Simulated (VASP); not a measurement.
# LaBe2 in VASP: notebook

The runs below take LaBe2 through single point, with PBE.

All numbers are computed with VASP 6.6.1; they aren't measurements. Logs are shortened: lines on timing, memory, paths and dates and some standing lists are left out, and cuts for length are marked.

## 1. The cell of the first run

The structure is tetragonal, space group I4/mmm (No. 139). The conventional cell has a = 5.630 Å, b = 5.630 Å, c = 4.005 Å, α = 90.00°, β = 90.00°, γ = 90.00°. Within 4.2 Å of La (site symmetry 4/mmm) lie 16 Be at 2.99 to 4.12 Å and 2 La at 4.01 Å. Within 2.7 Å of Be (site symmetry -4m2) lie 2 Be at 2.00 Å.

The cell was generated, and may not be a known phase.

## 2. Single point, PBE

INCAR

```
PREC = Accurate
ENCUT = 600
EDIFF = 1E-6
ISMEAR = 0
SIGMA = 0.2
LREAL = F
LASPH = T
NELM = 200
ALGO = Normal
ISIF = 2
LWAVE = F
LCHARG = T
GGA = PE
LELF = T
LVHAR = T
NBANDS = 14
GGA_COMPAT = F
LMAXMIX = 6
```

KPOINTS

```
regular mesh
0
Gamma
  7 7 7
```

POSCAR

```
LaBe2
1.0
   -2.8151784274      2.8151784274      2.0025865646
    2.8151784274     -2.8151784274      2.0025865646
    2.8151784274      2.8151784274     -2.0025865646
La Be
1 2
Direct
    0.0000000000      0.0000000000      0.0000000000
    0.7500000000      0.2500000000      0.5000000000
    0.2500000000      0.7500000000      0.5000000000
```

Potentials or basis: VASP PAW PBE potentials, release 64 (La, Be).

Run with:

```
> cat potpaw_PBE.64/La/POTCAR potpaw_PBE.64/Be/POTCAR > POTCAR
> mpirun -np 1 vasp_std > vasp.out
```

OUTCAR:

```text
PREC = Accurate
   ENCUT = 600
   EDIFF = 1E-6
   ISMEAR = 0
   LREAL = F
   LASPH = T
   NELM = 200
   ISIF = 2
   GGA = PE

 ion  position               nearest neighbor table
   1  0.000  0.000  0.000-   2 2.99   3 2.99   2 2.99   3 2.99   2 2.99   3 2.99   2 2.99   3 2.99

   2  0.750  0.250  0.500-   3 2.00   3 2.00   1 2.99   1 2.99   1 2.99   1 2.99
   3  0.250  0.750  0.500-   2 2.00   2 2.00   1 2.99   1 2.99   1 2.99   1 2.99

  LATTYP: Found a body centered tetragonal cell.
 ALAT       =     5.6303568548
 C/A-ratio  =     0.7113533356

  Lattice vectors:

 A1 = (  -2.8151784274,   2.8151784274,   2.0025865646)
 A2 = (   2.8151784274,  -2.8151784274,   2.0025865646)
 A3 = (   2.8151784274,   2.8151784274,  -2.0025865646)

Analysis of symmetry for initial positions (statically):
=====================================================================
 Subroutine PRICEL returns:
 Original cell was already a primitive cell.

 Routine SETGRP: Setting up the symmetry group for a
 body centered tetragonal supercell.

 Subroutine GETGRP returns: Found 16 space group operations
 (whereof 16 operations were pure point group operations)
 out of a pool of 16 trial point group operations.

The static configuration has the point symmetry D_4h.

Analysis of symmetry for dynamics (positions and initial velocities):
=====================================================================
 Subroutine PRICEL returns:
 Original cell was already a primitive cell.

 Routine SETGRP: Setting up the symmetry group for a
 body centered tetragonal supercell.

 Subroutine GETGRP returns: Found 16 space group operations
 (whereof 16 operations were pure point group operations)
 out of a pool of 16 trial point group operations.

The dynamic configuration has the point symmetry D_4h.

 Subroutine INISYM returns: Found 16 space group operations
 (whereof 16 operations are pure point group operations),
 and found     1 'primitive' translations

----------------------------------------------------------------------------------------

                                     Primitive cell

  volume of cell :      63.4838

  direct lattice vectors                    reciprocal lattice vectors
    -2.815178427  2.815178427  2.002586565     0.000000000  0.177608636  0.249677097
     2.815178427 -2.815178427  2.002586565     0.177608636  0.000000000  0.249677097
     2.815178427  2.815178427 -2.002586565     0.177608636  0.177608636  0.000000000

  length of vectors
     4.456547106  4.456547106  4.456547106     0.306404113  0.306404113  0.251176542

  position of ions in fractional coordinates (direct lattice)
     0.000000000  0.000000000  0.000000000
     0.750000000  0.250000000  0.500000000
     0.250000000  0.750000000  0.500000000

  ion indices of the primitive-cell ions
   primitive index   ion index
                 1           1
                 2           2
                 3           3

----------------------------------------------------------------------------------------

 KPOINTS: regular mesh

Automatic generation of k-mesh.
 Grid dimensions read from file:
 generate k-points for:    7    7    7

 Generating k-lattice:

  Cartesian coordinates                     Fractional coordinates (reciprocal lattice)
     0.000000000  0.025372662  0.035668157     0.142857143  0.000000000  0.000000000
     0.025372662  0.000000000  0.035668157     0.000000000  0.142857143  0.000000000
     0.025372662  0.025372662  0.000000000     0.000000000  0.000000000  0.142857143

  Length of vectors
     0.043772016  0.043772016  0.035882363

  Shift w.r.t. Gamma in fractional coordinates (k-lattice)
     0.000000000  0.000000000  0.000000000

 Subroutine IBZKPT returns following result:
 ===========================================

 Found     40 irreducible k-points:

 Following reciprocal coordinates:
            Coordinates               Weight
  0.000000  0.000000  0.000000      1.000000
  0.142857 -0.000000  0.000000      8.000000
  0.285714 -0.000000  0.000000      8.000000
  0.428571 -0.000000  0.000000      8.000000
  0.142857  0.142857  0.000000      8.000000
  0.285714  0.142857  0.000000     16.000000
[... 16 lines left out ...]
 -0.142857  0.285714  0.142857      8.000000
 -0.428571  0.428571  0.142857      8.000000
 [... further k-points ...]
   k-points           NKPTS =     40   k-points in BZ     NKDIM =     40   number of bands    NBANDS=     14
   number of dos      NEDOS =    301   number of ions     NIONS =      3
   total plane-waves  NPLWV =  46656
   dimension x,y,z NGX =    36 NGY =   36 NGZ =   36
   dimension x,y,z NGXF=    72 NGYF=   72 NGZF=   72
   ions per type =               1   2
   NGX,Y,Z   is equivalent  to a cutoff of  13.43, 13.43, 13.43 a.u.
   NGXF,Y,Z  is equivalent  to a cutoff of  26.86, 26.86, 26.86 a.u.
 SYSTEM =  unknown system
   PREC   = accura    normal or accurate (medium, high low for compatibility)
   ISTART =      0    job   : 0-new  1-cont  2-samecut
   ICHARG =      2    charge: 1-file 2-atom 10-const
   ISPIN  =      1    spin polarized calculation?
   LNONCOLLINEAR =      F non collinear calculations
   LSORBIT =      F    spin-orbit coupling
   LASPH  =      T    aspherical Exc in radial PAW
   ENCUT  =  600.0 eV  44.10 Ry    6.64 a.u.   8.90  8.90  8.90*2*pi/ulx,y,z
   NELM   =    200;   NELMIN=  2; NELMDL= -5     # of ELM steps
   EDIFF  = 0.1E-05   stopping-criterion for ELM
   LREAL  =      F    real-space projection
   EDIFFG = 0.1E-04   stopping-criterion for IOM
   NSW    =      0    number of steps for IOM
   IBRION =     -1    ionic relax: 0-MD 1-quasi-New 2-CG
   NFREE  =      0    steps in history (QN), initial steepest desc. (CG)
   ISIF   =      2    stress and relaxation
   ISYM   =      2    0-nonsym 1-usesym 2-fastsym
   POTIM  = 0.5000    time-step for ionic-motion
   TEBEG  =    0.0;   TEEND  =   0.0 temperature during run
   PSTRESS=    0.0 pullay stress
   NELECT =      15.0000    total number of electrons
   NUPDOWN=      -1.0000    fix difference up-down
   EMIN   =  10.00;   EMAX   =-10.00  energy-range for DOS
   EFERMI =   0.00;   METHOD = LEGACY
   ISMEAR =     0;   SIGMA  =   0.20  broadening in eV -4-tet -1-fermi 0-gaus
   EFERMI_NEDOS =   21; number of points for ismear=-14 and -15
   IALGO  =     38    algorithm
   IMIX   =      4    mixing-type and parameters
     AMIX     =   0.40;   BMIX     =  1.00
     AMIX_MAG =   1.60;   BMIX_MAG =  1.00
  volume/ion in A,a.u.               =      21.16       142.80
  Fermi-wavevector in a.u.,A,eV,Ry     =   1.012086  1.912566 13.936701  1.024319
  Thomas-Fermi vector in A             =   2.145175
   LORBIT       =      0    0 simple, 1 ext, 2 COOP (PROOUT), +10 PAW based schemes
   GGA     = PE    functional components
   LHFCALC =     F    Hartree Fock is set to
   AEXX    =    0.0000 exact exchange contribution
   IVDW    =     0    specifies the selected vdW correction
   LEPSILON=     F    determine dielectric tensor
   LRPA    =     F    only Hartree local field effects (RPA)
 non-spin polarized calculation
 Gauss-broadening in eV      SIGMA  =   0.20
  energy-cutoff  :      600.00
  volume of cell :       63.48
 maximum number of plane-waves:      2152
   NGX = 17   NGY = 17   NGZ = 17

 number of electron      15.0000000 magnetization

 Free energy of the ion-electron system (eV)
  ---------------------------------------------------
  ext. energy  EPLUGINS =         0.00000000
  ---------------------------------------------------
  free energy    TOTEN  =       -11.27939479 eV

  energy without entropy =      -11.24045113  energy(sigma->0) =      -11.25992296

 E-fermi :   5.2568     XC(G=0):  -9.2321

 val. band max:        5.2555857713   @ k =  -0.4286   0.1429  -0.0000
 cond. band min:       5.2790550206   @ k =  -0.4286   0.2857  -0.0000
 fundamental gap:      0.0234692492
 Fermi energy:         5.2567687353

 k-point     1 :       0.0000    0.0000    0.0000
  band No.  band energies     occupation
      1     -27.2278      2.00000
      2     -10.7896      2.00000
      3     -10.7896      2.00000
      4     -10.7480      2.00000
      5      -0.2817      2.00000
      6       4.9219      1.98210
      7       5.7118      0.00129
      8       6.2682      0.00000
      9       6.2682      0.00000
     10       6.4802      0.00000
     11       7.1024      0.00000
     12       7.1024      0.00000
     13       7.2535      0.00000
     14       7.2544      0.00000

 k-point     2 :       0.1429   -0.0000    0.0000
  band No.  band energies     occupation
      1     -27.2194      2.00000
      2     -10.8477      2.00000
      3     -10.8020      2.00000
      4     -10.7940      2.00000
      5       0.0251      2.00000
      6       4.4345      2.00000
      7       5.3767      0.39641
      8       5.9124      0.00000
      9       6.4318      0.00000
     10       6.8055      0.00000
     11       6.8586      0.00000
     12       7.0196      0.00000
     13       7.3502      0.00000
     14       7.4832      0.00000

 k-point     3 :       0.2857   -0.0000    0.0000
  band No.  band energies     occupation
      1     -27.2006      2.00000
      2     -11.0480      2.00000
      3     -10.8294      2.00000
      4     -10.8180      2.00000
      5       0.7711      2.00000
      6       3.5294      2.00000
      7       4.7347      1.99978
      8       5.8180      0.00007
      9       6.2365      0.00000
     10       6.8305      0.00000
     11       7.2280      0.00000
     12       7.2468      0.00000
     13       7.4813      0.00000
     14       7.5707      0.00000

 k-point     4 :       0.4286   -0.0000    0.0000
  band No.  band energies     occupation
      1     -27.1853      2.00000
      2     -11.2019      2.00000
      3     -10.8512      2.00000
      4     -10.8354      2.00000
      5       1.4456      2.00000
      6       2.9776      2.00000
      7       4.3178      2.00000
      8       5.5090      0.07453
      9       6.3073      0.00000
     10       7.0949      0.00000
     11       7.3355      0.00000
     12       7.3946      0.00000
     13       7.5355      0.00000
     14       7.5987      0.00000

 k-point     5 :       0.1429    0.1429    0.0000
  band No.  band energies     occupation
      1     -27.2025      2.00000
      2     -11.0329      2.00000
      3     -10.8267      2.00000
      4     -10.7995      2.00000
      5       0.6158      2.00000
      6       3.5525      2.00000
      7       4.9041      1.98736
      8       5.6434      0.00626
      9       6.6026      0.00000
     10       6.7939      0.00000
     11       7.0045      0.00000
[... 276 lines left out ...]
 k-point    22 :      -0.2857    0.2857    0.1429
  band No.  band energies     occupation
      1     -27.2149      2.00000
      2     -10.9673      2.00000
      3     -10.8239      2.00000
      4     -10.7826      2.00000
      5       0.7825      2.00000
      6       3.8448      2.00000
      7       4.7150      1.99987
      8       5.2977      0.77229
      9       6.5083      0.00000
     10       6.9720      0.00000
     11       7.2539      0.00000
     12       7.3079      0.00000
     13       7.3898      0.00000
     14       7.3998      0.00000

 k-point    23 :      -0.1429    0.2857    0.1429
  band No.  band energies     occupation
      1     -27.2096      2.00000
      2     -10.9293      2.00000
      3     -10.8743      2.00000
      4     -10.8260      2.00000
      5       0.7870      2.00000
      6       4.0017      2.00000
      7       4.8265      1.99765
      8       4.8449      1.99641
      9       6.6560      0.00000
     10       7.1175      0.00000
     11       7.1629      0.00000
     12       7.3177      0.00000
     13       7.3903      0.00000
     14       7.4813      0.00000

 k-point    24 :      -0.4286    0.4286    0.1429
  band No.  band energies     occupation
      1     -27.2094      2.00000
      2     -11.0640      2.00000
      3     -10.8109      2.00000
      4     -10.7971      2.00000
      5       1.4550      2.00000
      6       3.1033      2.00000
      7       4.6117      1.99999
      8       4.9502      1.96981
      9       6.6493      0.00000
     10       6.9077      0.00000
     11       7.3290      0.00000
     12       7.3388      0.00000
     13       7.4302      0.00000
     14       7.4935      0.00000

 [... further k-points ...]

------------------------ aborting loop because EDIFF is reached ----------------------------------------

  FORCE on cell =-STRESS in cart. coord.  units (eV):
  Direction    XX          YY          ZZ          XY          YZ          ZX
  --------------------------------------------------------------------------------------
  -------------------------------------------------------------------------------------
  Total       -0.1397222     -0.1397222     -0.0239898      0.0000000     -0.0000000      0.0000000
  in kB       -3.5262471     -3.5262471     -0.6054434      0.0000000     -0.0000000      0.0000000
  external PRESSURE =      -2.5526459 kB  Pullay stress =       0.0000000 kB

 VOLUME and BASIS-vectors are now :
 -----------------------------------------------------------------------------
  energy-cutoff  :      600.00
  volume of cell :       63.48
      direct lattice vectors                 reciprocal lattice vectors
    -2.815178427  2.815178427  2.002586565     0.000000000  0.177608636  0.249677097
     2.815178427 -2.815178427  2.002586565     0.177608636  0.000000000  0.249677097
     2.815178427  2.815178427 -2.002586565     0.177608636  0.177608636  0.000000000

 POSITION                                       TOTAL-FORCE (eV/Angst)
 -----------------------------------------------------------------------------------
      0.00000      0.00000      0.00000         0.000000      0.000000      0.000000
     -0.00000      2.81518      1.00129        -0.000000      0.000000     -0.000000
      2.81518     -0.00000      1.00129         0.000000     -0.000000      0.000000
 -----------------------------------------------------------------------------------
    total drift:                               -0.000000      0.000000      0.000000

  FREE ENERGIE OF THE ION-ELECTRON SYSTEM (eV)
  ---------------------------------------------------
  free  energy   TOTEN  =       -11.2793947950 eV

  energy  without entropy=      -11.2404511303  energy(sigma->0) =      -11.25992296
```

It took 42 s on 1 thread of Intel Xeon (Emerald Rapids), shared host; peak memory 0.24 GiB.

What came out:

- Free energy: -11.2794 eV
- Pressure: -0.3 GPa
- Band gap on the k mesh: zero (an odd number of electrons rules out a gap without spin polarisation)

Stress tensor (GPa, compression positive):
```
-0.35  0.00  0.00
 0.00 -0.35  0.00
 0.00  0.00 -0.06
```

Caveat: spin-orbit coupling is left out, which moves the levels of the heavy elements.

## 3. Single point, PBE

This run uses another cell than the first one, of 20.99 Å³/atom.

INCAR

```
SYSTEM = LaBe2
PREC     = Accurate       ! precision mode
ENCUT    = 600            ! plane-wave cutoff, eV
EDIFF    = 1E-6           ! SCF threshold, eV
ISMEAR   = 0              ! smearing method
SIGMA    = 0.2            ! smearing width, eV
LREAL    = .False.        ! projectors in reciprocal space
LASPH    = .True.         ! aspherical terms in the spheres
NELM     = 200            ! most SCF steps
ALGO     = Normal         ! electronic algorithm
ISIF     = 2              ! what is computed and relaxed
LWAVE    = .False.        ! write WAVECAR
LCHARG   = .False.        ! write CHGCAR
GGA      = PE             ! functional
NBANDS   = 14             ! bands
GGA_COMPAT= .False.      
LMAXMIX  = 6              ! l up to which the mixer works
```

KPOINTS

```
Automatic mesh
0
Gamma
  6 6 6
  0 0 0
```

POSCAR

```
LaBe2
1.0
   -2.8039614878      1.9994962485      2.8077141921
    2.8039614878     -1.9994962485      2.8077141921
    2.8039614878      1.9994962485     -2.8077141921
La Be
1 2
Direct
    0.0000000000      0.5000000000      0.5000000000
    0.2500942544      0.0000000000      0.2500942544
    0.7499057456      0.0000000000      0.7499057456
```

Potentials or basis: VASP PAW PBE potentials, release 64 (La, Be).

Run with:

```
> cat potpaw_PBE.64/La/POTCAR potpaw_PBE.64/Be/POTCAR > POTCAR
> mpirun -np 1 vasp_std > vasp.out
```

It took 37 s on 1 thread of Intel Xeon 8481C, shared host; peak memory 0.25 GiB.

Results (log left out):

```yaml
Free_energy: -11.2837 eV
Pressure: 0.1 GPa
Largest_force: 0.006 eV/Å
Band_gap_on_the_k_mesh: zero (an odd number of electrons rules out a gap without spin polarisation)
```

Forces in eV/Å, atoms in the order of the input:
```
La   0.000  0.000  0.000
Be   0.000 -0.006  0.000
Be   0.000  0.006  0.000
```

Stress tensor (GPa, compression positive):
```
 0.09  0.00  0.00
 0.00  0.17  0.00
 0.00  0.00 -0.02
```

Levels at points of the mesh, in eV from the Fermi level:
```
           k point  band 4  band 5  band 6  band 7  band 8  band 9  band 10  band 11  band 12  band 13
(0.00, 0.00, 0.00)  -15.97   -5.55   -0.35    0.45    1.02    1.02     1.25     1.84     1.84     2.02
(0.50, 0.00, 0.00)  -16.07   -3.72   -2.34   -1.01    0.17    1.14     1.89     2.11     2.18     2.31
(0.00, 0.50, 0.00)  -15.99   -3.43   -2.66   -0.49   -0.15    0.91     1.49     2.09     2.09     2.18
(0.50, 0.50, 0.00)  -16.07   -3.72   -2.34   -1.01    0.17    1.14     1.89     2.11     2.18     2.31
(0.50, 0.50, 0.50)  -16.06   -4.39   -1.64   -0.13   -0.12    1.97     2.19     2.19     2.20     2.20
```

Caveat: spin-orbit coupling is left out, which moves the levels of the heavy elements.

(Continued in part 2 of 2.)

The gap in the log of VASP goes by the Fermi energy; the results here count the filled bands.